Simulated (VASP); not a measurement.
# Fe (Fm-3m) in VASP: a series of runs

Runs on Fe. Level: r2SCAN. Tasks: single point.

Everything below comes from runs of VASP 6.6.1. Logs are shortened: lines on timing, memory, paths and dates and some standing lists are left out, and cuts for length are marked.

### Step 1. The cell of the first run

Symmetry: Fm-3m, No. 225, cubic system. The conventional cell has a = 3.642 Å, b = 3.642 Å, c = 3.642 Å, α = 90.00°, β = 90.00°, γ = 90.00°. Within 3.4 Å of Fe (site symmetry m-3m) lie 12 Fe at 2.58 Å.

This isn't the form of Fe at room conditions, which is bcc.

### Step 2. Single point, r2SCAN, collinear spin, antiferromagnetic start

POSCAR

```
Fe
1.0
    0.0000000000      1.8210000000      1.8210000000
    1.8210000000      0.0000000000      1.8210000000
    3.6420000000      3.6420000000      0.0000000000
Fe
2
Direct
    0.0000000000      0.0000000000      0.0000000000
    0.0000000000      0.0000000000      0.5000000000
```

INCAR.step1

```
SYSTEM = Fe
PREC = Accurate
ENCUT = 660
ISMEAR = -1
SIGMA = 0.05
LREAL = .False.
LASPH = .True.
NELM = 200
ISPIN = 2
MAGMOM = 4 -4
LMAXMIX = 4
NBANDS = 19
GGA = PE
ALGO = Normal
EDIFF = 1E-5
LWAVE = .True.
LCHARG = .False.
GGA_COMPAT = .False.
```

INCAR.step2

```
SYSTEM = Fe
PREC = Accurate
ENCUT = 660
EDIFF = 1E-6
ISMEAR = -1
SIGMA = 0.05
LREAL = .False.
LASPH = .True.
NELM = 200
ALGO = Normal
ISIF = 2
LWAVE = .False.
LCHARG = .False.
ISPIN = 2
MAGMOM = 4 -4
LORBIT = 11
LMAXMIX = 4
METAGGA = R2SCAN
LMIXTAU = .True.
NBANDS = 19
ISTART = 1
GGA_COMPAT = .False.
```

KPOINTS

```
regular mesh
0
Gamma
  14 14 7
  0 0 0
```

Potentials or basis: VASP PAW PBE potentials, release 64 (Fe).

The run is started by

```
$ cat potpaw_PBE.64/Fe/POTCAR > POTCAR
$ cp INCAR.step1 INCAR
$ mpirun -np 1 vasp_std > vasp.out
$ cp INCAR.step2 INCAR
$ mpirun -np 1 vasp_std > vasp.out
```

OUTCAR:

```text
SYSTEM = Fe
   PREC = Accurate
   ENCUT = 660
   EDIFF = 1E-6
   ISMEAR = -1
   LREAL = .False.
   LASPH = .True.
   NELM = 200
   ISIF = 2
   ISPIN = 2
   LORBIT = 11
   METAGGA = R2SCAN
   ISTART = 1

 ion  position               nearest neighbor table
   1  0.000  0.000  0.000-   2 2.58   2 2.58   2 2.58   2 2.58   2 2.58   2 2.58
   2  0.000  0.000  0.500-   1 2.58   1 2.58   1 2.58   1 2.58   1 2.58   1 2.58

  LATTYP: Found a trigonal (rhomboedric) cell.
 ALAT       =     4.4605208216
 COS(alpha) =     0.8333333333

  Lattice vectors:

 A1 = (   3.6420000000,   1.8210000000,  -1.8210000000)
 A2 = (   1.8210000000,   1.8210000000,  -3.6420000000)
 A3 = (   1.8210000000,   3.6420000000,  -1.8210000000)

Analysis of symmetry for initial positions (statically):
=====================================================================
 Subroutine PRICEL returns following result:

  LATTYP: Found a face centered cubic cell.
 ALAT       =     3.6420000000
[... 12 lines left out ...]
 Subroutine GETGRP returns: Found 12 space group operations
 (whereof 12 operations were pure point group operations)
 out of a pool of 12 trial point group operations.

The static configuration has the point symmetry D_3d.

Analysis of symmetry for dynamics (positions and initial velocities):
=====================================================================
 Subroutine PRICEL returns following result:

  LATTYP: Found a face centered cubic cell.
 ALAT       =     3.6420000000
[... 12 lines left out ...]
 Subroutine GETGRP returns: Found 12 space group operations
 (whereof 12 operations were pure point group operations)
 out of a pool of 12 trial point group operations.

The dynamic configuration has the point symmetry D_3d.

Analysis of structural, dynamic, and magnetic symmetry:
=====================================================================
 Subroutine PRICEL returns following result:

  LATTYP: Found a face centered cubic cell.
 ALAT       =     3.6420000000
[... 12 lines left out ...]
 Subroutine GETGRP returns: Found 12 space group operations
 (whereof 12 operations were pure point group operations)
 out of a pool of 12 trial point group operations.

The overall configuration has the point symmetry D_3d.

 Subroutine INISYM returns: Found 12 space group operations
 (whereof 12 operations are pure point group operations),
 and found     2 'primitive' translations

----------------------------------------------------------------------------------------

                                     Primitive cell

  volume of cell :      12.0770

  direct lattice vectors                    reciprocal lattice vectors
     0.000000000  1.821000000  1.821000000    -0.274574410  0.274574410  0.274574410
     1.821000000  0.000000000  1.821000000     0.274574410 -0.274574410  0.274574410
     1.821000000  1.821000000  0.000000000     0.274574410  0.274574410 -0.274574410

  length of vectors
     2.575282897  2.575282897  2.575282897     0.475576828  0.475576828  0.475576828

  position of ions in fractional coordinates (direct lattice)
     0.000000000  0.000000000  0.000000000

  ion indices of the primitive-cell ions
   primitive index   ion index
                 1           1

----------------------------------------------------------------------------------------

 KPOINTS: regular mesh

Automatic generation of k-mesh.
 Grid dimensions read from file:
 generate k-points for:   14   14    7

 Generating k-lattice:

  Cartesian coordinates                     Fractional coordinates (reciprocal lattice)
    -0.019612458  0.019612458  0.019612458     0.071428571  0.000000000  0.000000000
     0.019612458 -0.019612458  0.019612458     0.000000000  0.071428571  0.000000000
     0.019612458  0.019612458 -0.019612458     0.000000000  0.000000000  0.142857143

  Length of vectors
     0.033969773  0.033969773  0.033969773

  Shift w.r.t. Gamma in fractional coordinates (k-lattice)
     0.000000000  0.000000000  0.000000000

 -----------------------------------------------------------------------------
|                                                                             |
|           W    W    AA    RRRRR   N    N  II  N    N   GGGG   !!!           |
|           W    W   A  A   R    R  NN   N  II  NN   N  G    G  !!!           |
|           W    W  A    A  R    R  N N  N  II  N N  N  G       !!!           |
[... 20 lines left out ...]
            Coordinates               Weight
  0.000000  0.000000  0.000000      1.000000
  0.071429  0.000000  0.000000      6.000000
  0.142857  0.000000  0.000000      6.000000
  0.214286  0.000000  0.000000      6.000000
  0.285714  0.000000  0.000000      6.000000
  0.357143  0.000000  0.000000      6.000000
[... 16 lines left out ...]
  0.214286  0.142857  0.000000     12.000000
  0.285714  0.142857  0.000000     12.000000
 [... further k-points ...]
   k-points           NKPTS =    144   k-points in BZ     NKDIM =    144   number of bands    NBANDS=     19
   number of dos      NEDOS =    301   number of ions     NIONS =      2
   total plane-waves  NPLWV =  27648
   dimension x,y,z NGX =    24 NGY =   24 NGZ =   48
   dimension x,y,z NGXF=    48 NGYF=   48 NGZF=   96
   ions per type =               2
   NGX,Y,Z   is equivalent  to a cutoff of  15.49, 15.49, 15.49 a.u.
   NGXF,Y,Z  is equivalent  to a cutoff of  30.99, 30.99, 30.99 a.u.
 SYSTEM =  Fe
   PREC   = accura    normal or accurate (medium, high low for compatibility)
   ISTART =      1    job   : 0-new  1-cont  2-samecut
   ICHARG =      0    charge: 1-file 2-atom 10-const
   ISPIN  =      2    spin polarized calculation?
   LNONCOLLINEAR =      F non collinear calculations
   LSORBIT =      F    spin-orbit coupling
   LASPH  =      T    aspherical Exc in radial PAW
   ENCUT  =  660.0 eV  48.51 Ry    6.96 a.u.   5.39  5.39 10.79*2*pi/ulx,y,z
   NELM   =    200;   NELMIN=  2; NELMDL=  0     # of ELM steps
   EDIFF  = 0.1E-05   stopping-criterion for ELM
   LREAL  =      F    real-space projection
   EDIFFG = 0.1E-04   stopping-criterion for IOM
   NSW    =      0    number of steps for IOM
   IBRION =     -1    ionic relax: 0-MD 1-quasi-New 2-CG
   NFREE  =      0    steps in history (QN), initial steepest desc. (CG)
   ISIF   =      2    stress and relaxation
   ISYM   =      2    0-nonsym 1-usesym 2-fastsym
   POTIM  = 0.5000    time-step for ionic-motion
   TEBEG  =    0.0;   TEEND  =   0.0 temperature during run
   PSTRESS=    0.0 pullay stress
   NELECT =      16.0000    total number of electrons
   NUPDOWN=      -1.0000    fix difference up-down
   EMIN   =  10.00;   EMAX   =-10.00  energy-range for DOS
   EFERMI =   0.00;   METHOD = LEGACY
   ISMEAR =    -1;   SIGMA  =   0.05  broadening in eV -4-tet -1-fermi 0-gaus
   EFERMI_NEDOS =   21; number of points for ismear=-14 and -15
   IALGO  =     38    algorithm
   IMIX   =      4    mixing-type and parameters
     AMIX     =   0.40;   BMIX     =  1.00
     AMIX_MAG =   1.60;   BMIX_MAG =  1.00
  volume/ion in A,a.u.               =      12.08        81.50
  Fermi-wavevector in a.u.,A,eV,Ry     =   1.427091  2.696810 27.709457  2.036588
  Thomas-Fermi vector in A             =   2.547298
   LORBIT       =     11    0 simple, 1 ext, 2 COOP (PROOUT), +10 PAW based schemes
   METAGGA = R2SCAN    functional components
   LHFCALC =     F    Hartree Fock is set to
   AEXX    =    0.0000 exact exchange contribution
   IVDW    =     0    specifies the selected vdW correction
   LEPSILON=     F    determine dielectric tensor
   LRPA    =     F    only Hartree local field effects (RPA)
 spin polarized calculation
  energy-cutoff  :      660.00
  volume of cell :       24.15
 maximum number of plane-waves:       960
 NGX is ok and might be reduce to    24

 number of electron      16.0000001 magnetization       0.0000000

 number of electron      16.0000001 magnetization      -0.0000000

 Free energy of the ion-electron system (eV)
  ---------------------------------------------------
  ext. energy  EPLUGINS =         0.00000000
  ---------------------------------------------------
  free energy    TOTEN  =       -27.87518659 eV

  energy without entropy =      -27.85138536  energy(sigma->0) =      -27.86328598

 E-fermi :   5.6940     XC(G=0): -13.8802

 val. band max:        5.6927417152   @ k =  -0.4286   0.2857   0.0000
 cond. band min:       5.6987443976   @ k =  -0.0714  -0.2143   0.1429
 fundamental gap:      0.0060026824
 Fermi energy:         5.6940247772

 spin component 1

 k-point     1 :       0.0000    0.0000    0.0000
  band No.  band energies     occupation
      1      -3.4210      1.00000
      2       0.4839      1.00000
      3       2.4847      1.00000
      4       2.4847      1.00000
      5       3.1030      1.00000
      6       3.1030      1.00000
[... 517 lines left out ...]
     18      26.5609      0.00000
     19      29.6578      0.00000

 [... further k-points ...]

 spin component 2

 k-point     1 :       0.0000    0.0000    0.0000
  band No.  band energies     occupation
      1      -3.4210      1.00000
      2       0.4839      1.00000
      3       2.4847      1.00000
      4       2.4847      1.00000
      5       3.1030      1.00000
      6       3.1030      1.00000
[... 517 lines left out ...]
     18      26.5609      0.00000
     19      29.6578      0.00000

 [... further k-points ...]

------------------------ aborting loop because EDIFF is reached ----------------------------------------

  FORCE on cell =-STRESS in cart. coord.  units (eV):
  Direction    XX          YY          ZZ          XY          YZ          ZX
  --------------------------------------------------------------------------------------
  -------------------------------------------------------------------------------------
  Total       -0.6972502     -0.6972502     -0.6972502      0.8079604     -0.8079604     -0.8079604
  in kB      -46.2497494    -46.2497494    -46.2497494     53.5933374    -53.5933374    -53.5933374
  external PRESSURE =     -46.2497494 kB  Pullay stress =       0.0000000 kB

 VOLUME and BASIS-vectors are now :
 -----------------------------------------------------------------------------
  energy-cutoff  :      660.00
  volume of cell :       24.15
      direct lattice vectors                 reciprocal lattice vectors
     0.000000000  1.821000000  1.821000000    -0.274574410  0.274574410  0.274574410
     1.821000000  0.000000000  1.821000000     0.274574410 -0.274574410  0.274574410
     3.642000000  3.642000000  0.000000000     0.137287205  0.137287205 -0.137287205

 POSITION                                       TOTAL-FORCE (eV/Angst)
 -----------------------------------------------------------------------------------
      0.00000      0.00000      0.00000        -0.000000      0.000000     -0.000000
      1.82100      1.82100      0.00000         0.000000     -0.000000      0.000000
 -----------------------------------------------------------------------------------
    total drift:                                0.000000      0.000000     -0.000000

  FREE ENERGIE OF THE ION-ELECTRON SYSTEM (eV)
  ---------------------------------------------------
  free  energy   TOTEN  =       -27.8751865938 eV

  energy  without entropy=      -27.8513853586  energy(sigma->0) =      -27.86328598

 total charge

# of ion       s       p       d       tot
------------------------------------------
    1        0.487   0.550   6.112   7.149
    2        0.487   0.550   6.112   7.149
--------------------------------------------------
tot          0.973   1.101  12.224  14.297

 magnetization (x)

# of ion       s       p       d       tot
------------------------------------------
    1        0.018   0.022   2.671   2.711
    2       -0.018  -0.022  -2.671  -2.711
--------------------------------------------------
tot         -0.000   0.000   0.000  -0.000
```

Run time: 17 min. Hardware: 1 thread of Oxide Virtual Turin-like, shared host; peak memory 0.26 GiB.

What came out:

```
Free energy                                           : -27.8752 eV
Pressure                                              : -4.6 GPa
Band gap on the k mesh                                : zero (filled and empty bands overlap)
Net moment                                            : 0.00 μB per cell
Site moments                                          : Fe +2.71, -2.71 μB
Valence electrons inside the program's atomic spheres : Fe 7.15
```

Caveat: the cell stands under tension; the antiferromagnetic order is the one typed at the start, and another may lie lower; the PAW data sets were made with another functional, which shifts forces and pressure a little.

### Step 3. Single point, r2SCAN, collinear spin, ferromagnetic start

POSCAR is that of step 2.

INCAR.step1

```
SYSTEM = Fe
ALGO = Normal
EDIFF = 1E-5
ENCUT = 660
GGA = PE
GGA_COMPAT = .False.
ISMEAR = -1
ISPIN = 2
LASPH = .True.
LCHARG = .False.
LMAXMIX = 4
LREAL = .False.
LWAVE = .True.
MAGMOM = 3.2 3.2
NBANDS = 19
NELM = 200
PREC = Accurate
SIGMA = 0.05
```

INCAR.step2

```
SYSTEM = Fe
ALGO = Normal
EDIFF = 1E-6
ENCUT = 660
GGA_COMPAT = .False.
ISIF = 2
ISMEAR = -1
ISPIN = 2
ISTART = 1
LASPH = .True.
LCHARG = .False.
LMAXMIX = 4
LMIXTAU = .True.
LORBIT = 11
LREAL = .False.
LWAVE = .False.
MAGMOM = 3.2 3.2
METAGGA = R2SCAN
NBANDS = 19
NELM = 200
PREC = Accurate
SIGMA = 0.05
```

KPOINTS

```
k-points
0
Gamma
  14 14 7
  0 0 0
```

Potentials or basis: VASP PAW PBE potentials, release 64 (Fe).

The run is started by

```
$ cat potpaw_PBE.64/Fe/POTCAR > POTCAR
$ cp INCAR.step1 INCAR
$ mpirun -np 1 vasp_std > vasp.out
$ cp INCAR.step2 INCAR
$ mpirun -np 1 vasp_std > vasp.out
```

Wall time 19 min (1 thread of Oxide Virtual Turin-like, shared host); peak memory 0.26 GiB.

It converged, with:

- Free energy: -28.5266 eV
- Pressure: -0.3 GPa
- Net moment: 5.56 μB per cell
- Site moments: Fe +2.83 μB
- Valence electrons inside the program's atomic spheres: Fe 7.15

Levels at points of the mesh, in eV from the Fermi level:
Spin up:
| k point | band 7 | band 8 | band 9 | band 10 | band 11 | band 12 | band 13 | band 14 | band 15 | band 16 |
| --- | --- | --- | --- | --- | --- | --- | --- | --- | --- | --- |
| (0.00, 0.00, 0.00) | -3.45 | -2.56 | -2.56 | -1.60 | -1.60 | -0.43 | 5.51 | 20.99 | 22.42 | 23.88 |
| (0.50, 0.00, 0.00) | -1.60 | -1.60 | -1.30 | -1.30 | -0.43 | 2.26 | 5.51 | 8.86 | 14.16 | 14.16 |
Spin down:
```tsv
k point	band 3	band 4	band 5	band 6	band 7	band 8
(0.00, 0.00, 0.00)	-0.90	0.06	0.06	0.06	0.21	0.21
(0.50, 0.00, 0.00)	-2.64	-0.90	0.21	0.21	2.05	2.72
```

Caveat: the PAW data sets were made with another functional, which shifts forces and pressure a little.

The gap in the log of VASP goes by the Fermi energy; the results here count the filled bands.